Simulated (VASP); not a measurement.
# Sc2Si2PtAu (P1) in VASP: notebook, part 2 of 2

VASP 6.6.1. The steps go on from the part before.

## 3. Single point, PBE

This run uses another cell than the first one, of 16.05 Å³/atom.

INCAR reads:

```
SYSTEM = Sc2Si2PtAu
  PREC = Accurate
  ENCUT = 400
  EDIFF = 1E-6
  ISMEAR = -1
  SIGMA = 0.05
  LREAL = .FALSE.
  LASPH = .TRUE.
  NELM = 120
  ALGO = Normal
  ISIF = 2
  LWAVE = .FALSE.
  LCHARG = .FALSE.
  GGA = PE
  NBANDS = 34
  GGA_COMPAT = .FALSE.
```

KPOINTS reads:

```
regular mesh
0
G
  4 4 3
  0 0 0
```

POSCAR reads:

```
Sc2Si2PtAu
1.0
    4.1077590000     -0.0028980000      0.0106290000
   -2.0563900000      3.5511410000     -0.0062170000
    0.0171670000     -0.0016830000      6.6051970000
Sc Au Pt Si
2 1 1 2
Direct
    0.0266877032      0.0303602483      0.5134769010
    0.0020189477      0.0141954398      1.0131653596
    0.6625311417      0.3436876836      0.2034517158
    0.7002039539      0.3320855588      0.7917125118
    0.3548343718      0.7279913615      0.3099593226
    0.3196704874      0.6118581785      0.6977175919
```

Potentials or basis: VASP PAW PBE potentials, release 64 (Sc_sv, Au, Pt, Si).

Launch:

```
$ cat potpaw_PBE.64/Sc_sv/POTCAR potpaw_PBE.64/Au/POTCAR potpaw_PBE.64/Pt/POTCAR potpaw_PBE.64/Si/POTCAR > POTCAR
$ mpirun -np 1 vasp_std > vasp.out
```

OUTCAR:

```text
SYSTEM = Sc2Si2PtAu
   PREC = Accurate
   ENCUT = 400
   EDIFF = 1E-6
   ISMEAR = -1
   LREAL = .FALSE.
   LASPH = .TRUE.
   NELM = 120
   ISIF = 2
   GGA = PE

 ion  position               nearest neighbor table
   1  0.027  0.030  0.513-   6 2.40   5 2.61   5 2.75   6 2.80   5 2.82   6 2.82   4 2.89   4 3.03
                             3 3.04   4 3.09   3 3.17   3 3.18   2 3.30   2 3.31
   2  0.002  0.014  0.013-   4 2.65   3 2.67   3 2.69   3 2.69   4 2.83   4 2.88   6 2.97   5 3.01
                             5 3.02   5 3.20   6 3.21   1 3.30   1 3.31
   3  0.663  0.344  0.203-   5 2.30   5 2.56   5 2.57   2 2.67   2 2.69   2 2.69   4 2.72   1 3.04
                             1 3.17   1 3.18
   4  0.700  0.332  0.792-   6 2.29   6 2.44   6 2.63   2 2.65   3 2.72   2 2.83   2 2.88   1 2.89
                             1 3.03   1 3.09
   5  0.355  0.728  0.310-   3 2.30   3 2.56   3 2.57   6 2.60   1 2.61   1 2.75   1 2.82   2 3.01
                             2 3.02   2 3.20
   6  0.320  0.612  0.698-   4 2.29   1 2.40   4 2.44   5 2.60   4 2.63   1 2.80   1 2.82   2 2.97
                             2 3.21

  LATTYP: Found a triclinic cell.
 ALAT       =     4.0985561637
 B/A-ratio  =     2.3622212782
 C/A-ratio  =     1.0012261164
 COS(alpha) =     0.0001686494
 COS(beta)  =     0.4983642969
 COS(gamma) =     0.6339579234

  Lattice vectors:

 A1 = (   2.0513690000,   3.5482430000,   0.0044120000)
 A2 = (   6.1419610000,   3.5470280000,  -6.5901560000)
 A3 = (  -2.0563900000,   3.5511410000,  -0.0062170000)

Analysis of symmetry for initial positions (statically):
=====================================================================
 Subroutine PRICEL returns:
 Original cell was already a primitive cell.

 Routine SETGRP: Setting up the symmetry group for a
 triclinic supercell.

 Subroutine GETGRP returns: Found  1 space group operations
 (whereof  1 operations were pure point group operations)
 out of a pool of  2 trial point group operations.

[... 143 lines left out ...]
  volume/ion in A,a.u.               =      16.05       108.32
  Fermi-wavevector in a.u.,A,eV,Ry     =   1.324460  2.502866 23.867258  1.754194
  Thomas-Fermi vector in A             =   2.453993
   LORBIT       =      0    0 simple, 1 ext, 2 COOP (PROOUT), +10 PAW based schemes
   GGA     = PE    functional components
   LHFCALC =     F    Hartree Fock is set to
   AEXX    =    0.0000 exact exchange contribution
   IVDW    =     0    specifies the selected vdW correction
   LEPSILON=     F    determine dielectric tensor
   LRPA    =     F    only Hartree local field effects (RPA)
 non-spin polarized calculation
  energy-cutoff  :      400.00
  volume of cell :       96.31
 maximum number of plane-waves:      1769
 NGX is ok and might be reduce to    28
   NGX = 13   NGY = 13   NGZ = 21

 number of electron      51.0000003 magnetization

 Free energy of the ion-electron system (eV)
  ---------------------------------------------------
  ext. energy  EPLUGINS =         0.00000000
  ---------------------------------------------------
  free energy    TOTEN  =       -36.89519471 eV

  energy without entropy =      -36.85005864  energy(sigma->0) =      -36.87262668

 E-fermi :   8.5856     XC(G=0): -11.7697

 val. band max:        8.5830916277   @ k =   0.2500  -0.2500   0.3333
 cond. band min:       8.6014188200   @ k =  -0.2500   0.5000   0.3333
 fundamental gap:      0.0183271923
 Fermi energy:         8.5855940572

 k-point     1 :       0.0000    0.0000    0.0000
  band No.  band energies     occupation
      1     -40.6060      2.00000
      2     -40.3743      2.00000
      3     -19.3561      2.00000
      4     -19.2920      2.00000
      5     -19.2827      2.00000
      6     -19.1202      2.00000
[... 877 lines left out ...]
     33      12.2418      0.00000
     34      12.5798      0.00000

 [... further k-points ...]

------------------------ aborting loop because EDIFF is reached ----------------------------------------

  FORCE on cell =-STRESS in cart. coord.  units (eV):
  Direction    XX          YY          ZZ          XY          YZ          ZX
  --------------------------------------------------------------------------------------
  -------------------------------------------------------------------------------------
  Total        9.8703917     12.2362644      9.7347453      0.2577287      0.7877034     -1.0544411
  in kB      164.1975720    203.5547290    161.9410457      4.2874113     13.1037333    -17.5410125
  external PRESSURE =     176.5644489 kB  Pullay stress =       0.0000000 kB

 VOLUME and BASIS-vectors are now :
 -----------------------------------------------------------------------------
  energy-cutoff  :      400.00
  volume of cell :       96.31
      direct lattice vectors                 reciprocal lattice vectors
     4.107759000 -0.002898000  0.010629000     0.243542781  0.141029384 -0.000597037
    -2.056390000  3.551141000 -0.006217000     0.000198564  0.281714741  0.000071265
     0.017167000 -0.001683000  6.605197000    -0.000391719  0.000038215  0.151396967

 POSITION                                       TOTAL-FORCE (eV/Angst)
 -----------------------------------------------------------------------------------
      0.05601      0.10687      3.39171        -0.326769     -1.771773     -0.761425
     -0.02067      0.05038      0.08689         0.360102     -0.256117     -1.120861
      2.01826      1.21822      1.34874         0.098972      1.685781      1.515107
      2.20696      1.17592      5.23479        -1.413950     -0.602254     -1.083437
     -0.03414      2.58365      2.04659         0.484519     -2.298466     -0.046690
      0.06689      2.17069      4.60816         0.797126      3.242829      1.497307
 -----------------------------------------------------------------------------------
    total drift:                                0.000190      0.000747      0.000683

  FREE ENERGIE OF THE ION-ELECTRON SYSTEM (eV)
  ---------------------------------------------------
  free  energy   TOTEN  =       -36.8951947093 eV

  energy  without entropy=      -36.8500586434  energy(sigma->0) =      -36.87262668
```

stdout:

```text
POSCAR found type information on POSCAR ScAuPtSi
 POSCAR found :  4 types and       6 ions
 scaLAPACK will be used
 LDA part: xc-table for (Slater+PW92), standard interpolation
 POSCAR, INCAR and KPOINTS ok, starting setup
 FFT: planning ... GRIDC
 FFT: planning ... GRID_SOFT
 FFT: planning ... GRID
 WAVECAR not read
 entering main loop
```

It took 2.3 min on 1 thread of Intel Xeon 8259CL, shared host; peak memory 0.22 GiB.

What came out:

```
Free energy            : -36.8952 eV
Pressure               : 17.7 GPa
Largest force          : 3.660 eV/Å
Band gap on the k mesh : zero (an odd number of electrons rules out a gap without spin polarisation)
```

Forces in eV/Å, atoms in the order of the input:
```
Sc  -0.327 -1.772 -0.761
Sc   0.360 -0.256 -1.121
Au   0.099  1.686  1.515
Pt  -1.414 -0.602 -1.083
Si   0.485 -2.298 -0.047
Si   0.797  3.243  1.497
```

Levels at points of the mesh, in eV from the Fermi level:
| k point | band 23 | band 24 | band 25 | band 26 | band 27 | band 28 | band 29 | band 30 |
| --- | --- | --- | --- | --- | --- | --- | --- | --- |
| (0.00, 0.00, 0.00) | -0.87 | -0.04 | 1.39 | 1.45 | 1.68 | 2.00 | 2.29 | 2.46 |
| (0.50, 0.00, 0.00) | -1.87 | -1.46 | -1.19 | -1.15 | 1.30 | 1.79 | 2.18 | 2.27 |
| (0.00, 0.50, 0.00) | -2.00 | -1.67 | -1.20 | -0.84 | 1.28 | 1.49 | 2.08 | 2.18 |
| (0.50, 0.50, 0.00) | -2.06 | -1.45 | -1.15 | -0.91 | 1.20 | 1.79 | 2.16 | 2.27 |

Caveat: the k points lie up to 0.44 Å⁻¹ apart, too coarse for converged energies and pressures of a metal; spin-orbit coupling is left out, which moves the levels of the heavy elements; forces of over 1 eV/Å act on the atoms, so gaps and moduli don't describe the material at rest.

## 4. Single point, PBE

This run uses another cell than the first one, of 16.67 Å³/atom.

INCAR is that of step 3.

KPOINTS reads:

```
Automatic mesh
0
G
  4 4 3
  0 0 0
```

POSCAR reads:

```
Sc2Si2PtAu
1.0
    4.1599230000     -0.0029350000      0.0107640000
   -2.0825030000      3.5962360000     -0.0062960000
    0.0173850000     -0.0017040000      6.6890740000
Sc Au Pt Si
2 1 1 2
Direct
    0.0206358113      0.0368276134      0.5130416770
    0.0004074878      0.0102089744      1.0268105704
    0.6666075627      0.3470555461      0.2131195884
    0.6960077890      0.3278283402      0.7789296664
    0.3567913620      0.7296685506      0.2987835821
    0.3457072849      0.6596725656      0.6945879363
```

Launch:

```
$ cat potpaw_PBE.64/Sc_sv/POTCAR potpaw_PBE.64/Au/POTCAR potpaw_PBE.64/Pt/POTCAR potpaw_PBE.64/Si/POTCAR > POTCAR
$ mpirun -np 1 vasp_std > vasp.out
```

Wall time 2.1 min (1 thread of Intel Xeon 8259CL, shared host); peak memory 0.23 GiB.

Results (log left out):

```yaml
Free_energy: -37.4848 eV
Pressure: 9.2 GPa
Largest_force: 2.347 eV/Å
Band_gap_on_the_k_mesh: zero (an odd number of electrons rules out a gap without spin polarisation)
```

Forces on the atoms (eV/Å):
```
Sc   0.120 -0.770 -0.079
Sc   0.177  0.170 -2.106
Au   0.047  1.665  0.631
Pt  -0.767  0.236 -0.315
Si   0.269 -2.279  0.493
Si   0.154  0.978  1.377
```

Stress tensor (GPa, compression positive):
```
 7.82  0.65 -1.39
 0.65 14.31  0.31
-1.39  0.31  5.47
```

Levels at points of the mesh, in eV from the Fermi level:
| k point | band 23 | band 24 | band 25 | band 26 | band 27 | band 28 | band 29 | band 30 |
| --- | --- | --- | --- | --- | --- | --- | --- | --- |
| (0.00, 0.00, 0.00) | -0.76 | -0.04 | 1.16 | 1.38 | 1.53 | 1.79 | 2.30 | 2.44 |
| (0.50, 0.00, 0.00) | -1.84 | -1.75 | -1.10 | -0.97 | 1.04 | 1.55 | 2.02 | 2.06 |
| (0.00, 0.50, 0.00) | -2.03 | -1.83 | -1.15 | -0.95 | 1.04 | 1.49 | 2.02 | 2.04 |
| (0.50, 0.50, 0.00) | -1.98 | -1.77 | -1.00 | -0.87 | 0.92 | 1.59 | 2.08 | 2.13 |

Caveat: the k points lie up to 0.44 Å⁻¹ apart, too coarse for converged energies and pressures of a metal; spin-orbit coupling is left out, which moves the levels of the heavy elements; forces of over 1 eV/Å act on the atoms, so gaps and moduli don't describe the material at rest.

## 5. Summary

| cell | gap on the mesh (eV) | pressure (GPa) | largest force (eV/Å) |
| --- | --- | --- | --- |
| a = 4.061, b = 4.056, c = 6.529 Å, angles 90.2, 89.7, 120.1°, 6 atoms, atomic positions A | none | 27.3 | 4.19 |
| a = 4.108, b = 4.104, c = 6.605 Å, angles 90.2, 89.7, 120.1°, 6 atoms, atomic positions B | none | 17.7 | 3.66 |
| a = 4.160, b = 4.156, c = 6.689 Å, angles 90.2, 89.7, 120.1°, 6 atoms, atomic positions C | none | 9.2 | 2.35 |

Alike in all rows: task single point; level PBE; potentials or basis VASP PAW PBE potentials, release 64 (Sc_sv, Au, Pt, Si); no spin polarisation; k mesh 4 × 4 × 3; cutoff (eV) 400; smearing fermi-dirac 0.05 eV.

Caveats: all runs use coarse meshes; spin-orbit coupling is left out, which moves the levels of the heavy elements; forces of over 1 eV/Å act on the atoms, so gaps and moduli don't describe the material at rest.

Total energies depend on the potentials used, so only differences within one code and one set of settings carry meaning.

The gap in the log of VASP goes by the Fermi energy; the results here count the filled bands.